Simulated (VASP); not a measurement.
# BaSr2S3 (P4/mmm) in VASP: relaxation of cell and atoms with PBE

Aim: the relaxation of cell and atoms of BaSr2S3 with PBE.

Program: VASP 6.6.1. These are calculated values, not measurements. Logs are shortened: lines on timing, memory, paths and dates and some standing lists are left out, and cuts for length are marked.

**1. The cell of the first run**

The structure is tetragonal, space group P4/mmm (No. 123). Conventional cell: a = 3.719 Å, b = 3.719 Å, c = 11.400 Å, α = 90.00°, β = 90.00°, γ = 90.00°. Ba (site symmetry 4/mmm) has 8 S at 3.35 Å and 4 Ba at 3.72 Å and 2 Sr at 3.87 Å within 4.4 Å. Sr (site symmetry 4mm) has 8 S at 3.18 to 3.21 Å and 5 Sr at 3.66 to 3.72 Å and 1 Ba at 3.87 Å within 4.2 Å. Within 4.2 Å of S (site symmetry 4mm) lie 4 Sr at 3.18 Å and 4 Ba at 3.35 Å and 6 S at 3.63 to 4.14 Å. S (site symmetry 4/mmm) has 8 Sr at 3.21 Å and 6 S at 3.63 to 3.72 Å within 4.2 Å.

The cell was generated, and may not be a known phase.

**2. Relaxation of cell and atoms, PBE**

Input file INCAR:

```
SYSTEM = BaSr2S3
PREC     = Accurate       ! precision mode
ENCUT    = 500            ! plane-wave cutoff, eV
EDIFF    = 1E-7           ! SCF threshold, eV
ISMEAR   = 0              ! smearing method
SIGMA    = 0.15           ! smearing width, eV
LREAL    = .False.        ! projectors in reciprocal space
LASPH    = .True.         ! aspherical terms in the spheres
NELM     = 120            ! most SCF steps
ALGO     = Normal         ! electronic algorithm
ISIF     = 3              ! what is computed and relaxed
LWAVE    = .False.        ! write WAVECAR
LCHARG   = .False.        ! write CHGCAR
GGA      = PE             ! functional
IBRION   = 2              ! ionic algorithm
NSW      = 36             ! ionic steps
EDIFFG   = -0.08          ! ionic threshold
GGA_COMPAT= .False.      
NELMIN   = 4
```

Input file KPOINTS:

```
regular mesh
0
Gamma
  3 3 1
  0 0 0
```

Input file POSCAR:

```
BaSr2S3
1.0
    3.7194482500      0.0000000000      0.0000000000
    0.0000000000      3.7194482500      0.0000000000
    0.0000000000      0.0000000000     11.4002300800
Ba Sr S
1 2 3
Direct
    0.0000000000      0.0000000000      0.0000000000
    0.0000000000      0.0000000000      0.3392778000
    0.0000000000      0.0000000000      0.6607222000
    0.5000000000      0.5000000000      0.1817286000
    0.5000000000      0.5000000000      0.5000000000
    0.5000000000      0.5000000000      0.8182714000
```

Potentials or basis: VASP PAW PBE potentials, release 64 (Ba_sv, Sr_sv, S).

The run is started by

```sh
$ cat potpaw_PBE.64/Ba_sv/POTCAR potpaw_PBE.64/Sr_sv/POTCAR potpaw_PBE.64/S/POTCAR > POTCAR
$ mpirun -np 1 vasp_std > vasp.out
```

OUTCAR:

```text
SYSTEM = BaSr2S3
   PREC = Accurate
   ENCUT = 500
   EDIFF = 1E-7
   ISMEAR = 0
   LREAL = .False.
   LASPH = .True.
   NELM = 120
   ISIF = 3
   GGA = PE
   IBRION = 2
   NSW = 36
   EDIFFG = -0.08
   NELMIN = 4

 ion  position               nearest neighbor table
   1  0.000  0.000  0.000-   4 3.35   6 3.35   4 3.35   6 3.35   4 3.35   6 3.35   4 3.35   6 3.35
                             2 3.87   3 3.87
   2  0.000  0.000  0.339-   4 3.18   4 3.18   4 3.18   4 3.18   5 3.21   5 3.21   5 3.21   5 3.21
                             3 3.66   1 3.87
   3  0.000  0.000  0.661-   6 3.18   6 3.18   6 3.18   6 3.18   5 3.21   5 3.21   5 3.21   5 3.21
                             2 3.66   1 3.87
   4  0.500  0.500  0.182-   2 3.18   2 3.18   2 3.18   2 3.18   1 3.35   1 3.35   1 3.35   1 3.35

   5  0.500  0.500  0.500-   2 3.21   3 3.21   2 3.21   3 3.21   2 3.21   3 3.21   2 3.21   3 3.21

   6  0.500  0.500  0.818-   3 3.18   3 3.18   3 3.18   3 3.18   1 3.35   1 3.35   1 3.35   1 3.35

  LATTYP: Found a simple tetragonal cell.
 ALAT       =     3.7194482500
 C/A-ratio  =     3.0650325838

  Lattice vectors:

 A1 = (   3.7194482500,   0.0000000000,   0.0000000000)
 A2 = (   0.0000000000,   3.7194482500,   0.0000000000)
 A3 = (   0.0000000000,   0.0000000000,  11.4002300800)

Analysis of symmetry for initial positions (statically):
=====================================================================
 Subroutine PRICEL returns:
 Original cell was already a primitive cell.

 Routine SETGRP: Setting up the symmetry group for a
 simple tetragonal supercell.

 Subroutine GETGRP returns: Found 16 space group operations
 (whereof 16 operations were pure point group operations)
 out of a pool of 16 trial point group operations.

The static configuration has the point symmetry D_4h.

Analysis of symmetry for dynamics (positions and initial velocities):
=====================================================================
 Subroutine PRICEL returns:
 Original cell was already a primitive cell.

 Routine SETGRP: Setting up the symmetry group for a
 simple tetragonal supercell.

 Subroutine GETGRP returns: Found 16 space group operations
 (whereof 16 operations were pure point group operations)
 out of a pool of 16 trial point group operations.

The dynamic configuration has the point symmetry D_4h.

 Subroutine INISYM returns: Found 16 space group operations
 (whereof 16 operations are pure point group operations),
 and found     1 'primitive' translations

----------------------------------------------------------------------------------------

                                     Primitive cell

  volume of cell :     157.7141

  direct lattice vectors                    reciprocal lattice vectors
     3.719448250  0.000000000  0.000000000     0.268857081  0.000000000  0.000000000
     0.000000000  3.719448250  0.000000000     0.000000000  0.268857081  0.000000000
     0.000000000  0.000000000 11.400230080     0.000000000  0.000000000  0.087717528

  length of vectors
     3.719448250  3.719448250 11.400230080     0.268857081  0.268857081  0.087717528

  position of ions in fractional coordinates (direct lattice)
     0.000000000  0.000000000  0.000000000
     0.000000000  0.000000000  0.339277800
     0.000000000  0.000000000  0.660722200
     0.500000000  0.500000000  0.181728600
     0.500000000  0.500000000  0.500000000
     0.500000000  0.500000000  0.818271400

  ion indices of the primitive-cell ions
   primitive index   ion index
                 1           1
                 2           2
                 3           3
                 4           4
                 5           5
                 6           6

----------------------------------------------------------------------------------------

 KPOINTS: regular mesh

Automatic generation of k-mesh.
 Grid dimensions read from file:
 generate k-points for:    3    3    1

 Generating k-lattice:

  Cartesian coordinates                     Fractional coordinates (reciprocal lattice)
     0.089619027  0.000000000  0.000000000     0.333333333  0.000000000  0.000000000
     0.000000000  0.089619027  0.000000000     0.000000000  0.333333333  0.000000000
     0.000000000  0.000000000  0.087717528     0.000000000  0.000000000  1.000000000

  Length of vectors
     0.089619027  0.089619027  0.087717528

  Shift w.r.t. Gamma in fractional coordinates (k-lattice)
     0.000000000  0.000000000  0.000000000

 Subroutine IBZKPT returns following result:
 ===========================================

 Found      3 irreducible k-points:

 Following reciprocal coordinates:
            Coordinates               Weight
  0.000000  0.000000  0.000000      1.000000
  0.333333  0.000000  0.000000      4.000000
  0.333333  0.333333  0.000000      4.000000
   k-points           NKPTS =      3   k-points in BZ     NKDIM =      3   number of bands    NBANDS=     28
   number of dos      NEDOS =    301   number of ions     NIONS =      6
   total plane-waves  NPLWV =  65856
   dimension x,y,z NGX =    28 NGY =   28 NGZ =   84
   dimension x,y,z NGXF=    56 NGYF=   56 NGZF=  168
   ions per type =               1   2   3
   NGX,Y,Z   is equivalent  to a cutoff of  12.51, 12.51, 12.25 a.u.
   NGXF,Y,Z  is equivalent  to a cutoff of  25.03, 25.03, 24.50 a.u.
 SYSTEM =  BaSr2S3
   PREC   = accura    normal or accurate (medium, high low for compatibility)
   ISTART =      0    job   : 0-new  1-cont  2-samecut
   ICHARG =      2    charge: 1-file 2-atom 10-const
   ISPIN  =      1    spin polarized calculation?
   LNONCOLLINEAR =      F non collinear calculations
   LSORBIT =      F    spin-orbit coupling
   LASPH  =      T    aspherical Exc in radial PAW
   ENCUT  =  500.0 eV  36.75 Ry    6.06 a.u.   6.78  6.78 20.79*2*pi/ulx,y,z
   NELM   =    120;   NELMIN=  4; NELMDL= -5     # of ELM steps
   EDIFF  = 0.1E-06   stopping-criterion for ELM
   LREAL  =      F    real-space projection
   EDIFFG = -.8E-01   stopping-criterion for IOM
   NSW    =     36    number of steps for IOM
   IBRION =      2    ionic relax: 0-MD 1-quasi-New 2-CG
   NFREE  =      1    steps in history (QN), initial steepest desc. (CG)
   ISIF   =      3    stress and relaxation
   ISYM   =      2    0-nonsym 1-usesym 2-fastsym
   POTIM  = 0.5000    time-step for ionic-motion
   TEBEG  =    0.0;   TEEND  =   0.0 temperature during run
   PSTRESS=    0.0 pullay stress
   NELECT =      48.0000    total number of electrons
   NUPDOWN=      -1.0000    fix difference up-down
   EMIN   =  10.00;   EMAX   =-10.00  energy-range for DOS
   EFERMI =   0.00;   METHOD = LEGACY
   ISMEAR =     0;   SIGMA  =   0.15  broadening in eV -4-tet -1-fermi 0-gaus
   EFERMI_NEDOS =   21; number of points for ismear=-14 and -15
   IALGO  =     38    algorithm
   IMIX   =      4    mixing-type and parameters
     AMIX     =   0.40;   BMIX     =  1.00
     AMIX_MAG =   1.60;   BMIX_MAG =  1.00
  volume/ion in A,a.u.               =      26.29       177.38
  Fermi-wavevector in a.u.,A,eV,Ry     =   1.101197  2.080961 16.498899  1.212635
  Thomas-Fermi vector in A             =   2.237620
   LORBIT       =      0    0 simple, 1 ext, 2 COOP (PROOUT), +10 PAW based schemes
   GGA     = PE    functional components
   LHFCALC =     F    Hartree Fock is set to
   AEXX    =    0.0000 exact exchange contribution
   IVDW    =     0    specifies the selected vdW correction
   LEPSILON=     F    determine dielectric tensor
   LRPA    =     F    only Hartree local field effects (RPA)
 conjugate gradient relaxation of ions
 non-spin polarized calculation
 Gauss-broadening in eV      SIGMA  =   0.15
  energy-cutoff  :      500.00
  volume of cell :      157.71
 maximum number of plane-waves:      4022
 NGX is ok and might be reduce to    28

--------------------------------------- Ionic step        1  -------------------------------------------

 number of electron      48.0000005 magnetization

 Free energy of the ion-electron system (eV)
  ---------------------------------------------------
  ext. energy  EPLUGINS =         0.00000000
  ---------------------------------------------------
  free energy    TOTEN  =       -28.27002714 eV

  energy without entropy =      -28.27002714  energy(sigma->0) =      -28.27002714

------------------------ aborting loop because EDIFF is reached ----------------------------------------

  FORCE on cell =-STRESS in cart. coord.  units (eV):
  Direction    XX          YY          ZZ          XY          YZ          ZX
  --------------------------------------------------------------------------------------
  -------------------------------------------------------------------------------------
  Total        0.7539723      0.7539723     -1.7680522      0.0000000      0.0000000      0.0000000
  in kB        7.6594095      7.6594095    -17.9611860      0.0000000      0.0000000      0.0000000
  external PRESSURE =      -0.8807890 kB  Pullay stress =       0.0000000 kB
[... 225 lines left out ...]
  energy  without entropy=      -28.3147330848  energy(sigma->0) =      -28.31473308

--------------------------------------- Ionic step        7  -------------------------------------------

 number of electron      47.9999999 magnetization

 Free energy of the ion-electron system (eV)
  ---------------------------------------------------
  ext. energy  EPLUGINS =         0.00000000
  ---------------------------------------------------
  free energy    TOTEN  =       -28.31545649 eV

  energy without entropy =      -28.31545649  energy(sigma->0) =      -28.31545649

 E-fermi :   3.7105     XC(G=0):  -9.3915

 val. band max:        3.0006766436   @ k =   0.3333   0.0000   0.0000
 cond. band min:       4.6747316234   @ k =   0.0000   0.0000   0.0000
 fundamental gap:      1.6740549798
 Fermi energy:         3.7104808989

 k-point     1 :       0.0000    0.0000    0.0000
  band No.  band energies     occupation
      1     -31.5985      2.00000
      2     -31.5813      2.00000
      3     -24.1152      2.00000
      4     -13.8303      2.00000
      5     -13.5792      2.00000
      6     -13.4299      2.00000
[... 20 lines left out ...]
     27       5.5949      0.00000
     28       5.9766      0.00000

 k-point     2 :       0.3333    0.0000    0.0000
  band No.  band energies     occupation
      1     -31.5783      2.00000
      2     -31.5618      2.00000
      3     -24.0301      2.00000
      4     -13.7721      2.00000
      5     -13.7447      2.00000
      6     -13.7068      2.00000
[... 20 lines left out ...]
     27       6.2214      0.00000
     28       7.3541      0.00000

 k-point     3 :       0.3333    0.3333    0.0000
  band No.  band energies     occupation
      1     -31.5589      2.00000
      2     -31.5428      2.00000
      3     -23.9490      2.00000
      4     -13.7124      2.00000
      5     -13.6917      2.00000
      6     -13.6763      2.00000
[... 53 lines left out ...]
  FREE ENERGIE OF THE ION-ELECTRON SYSTEM (eV)
  ---------------------------------------------------
  free  energy   TOTEN  =       -28.3154564871 eV

  energy  without entropy=      -28.3154564871  energy(sigma->0) =      -28.31545649

 reached required accuracy - stopping structural energy minimisation
```

It took 2.8 min on 1 thread of Intel Xeon (Emerald Rapids), shared host; peak memory 0.25 GiB.

Results:

```yaml
Free_energy: -28.3155 eV
Relaxed_volume: 26.26 Å³/atom
Relaxed_cell: a = 3.742 Å, b = 3.742 Å, c = 11.251 Å, α = 90.00°, β = 90.00°, γ = 90.00°
Space_group_after_relaxing_to_0.1_Å: P4/mmm (No. 123)
Energy_gained_by_relaxing: 7.6 meV/atom
Ionic_steps: 7
Pressure_after_relaxing: 0.0 GPa
Largest_force_after_relaxing: 0.027 eV/Å
Band_gap_on_the_k_mesh: 1.67 eV (least direct gap 1.70 eV)
```

Forces in eV/Å, atoms in the order of the input:
```
Ba   0.000  0.000  0.000
Sr   0.000  0.000 -0.027
Sr   0.000  0.000  0.027
S    0.000  0.000  0.008
S    0.000  0.000  0.000
S    0.000  0.000 -0.008
```

The path:
```csv
step,energy change (eV),largest force (eV/Å),pressure (GPa),volume (Å³)
1,0.0000,0.3742,-0.09,157.71
2,-0.0278,0.2821,0.03,157.36
3,-0.0284,0.2650,0.05,157.29
4,-0.0377,0.1653,0.02,157.41
5,-0.0447,0.0853,-0.02,157.62
6,-0.0447,0.0847,-0.02,157.64
7,-0.0454,0.0269,0.01,157.54
```

Final structure:
```yaml
crystal:
  lattice:
    - [3.74201, 0.00000, 0.00000]
    - [0.00000, 3.74201, 0.00000]
    - [0.00000, 0.00000, 11.25090]
  atoms:
    - { symbol: Ba, position: [0.00000, 0.00000, 0.00000] }
    - { symbol: Sr, position: [0.00000, 0.00000, 0.33698] }
    - { symbol: Sr, position: [0.00000, 0.00000, 0.66302] }
    - { symbol: S, position: [0.50000, 0.50000, 0.17537] }
    - { symbol: S, position: [0.50000, 0.50000, 0.50000] }
    - { symbol: S, position: [0.50000, 0.50000, 0.82463] }
```

Levels at points of the mesh, in eV from the valence-band top:
| k point | band 20 | band 21 | band 22 | band 23 | band 24 | band 25 | band 26 | band 27 | band 28 |
| --- | --- | --- | --- | --- | --- | --- | --- | --- | --- |
| (0.00, 0.00, 0.00) | -0.29 | -0.29 | -0.04 | -0.04 | -0.03 | 1.67 | 1.88 | 2.59 | 2.98 |

Caveat: the k points lie up to 0.56 Å⁻¹ apart in the final cell; spin-orbit coupling is left out, which moves the levels of the heavy elements.
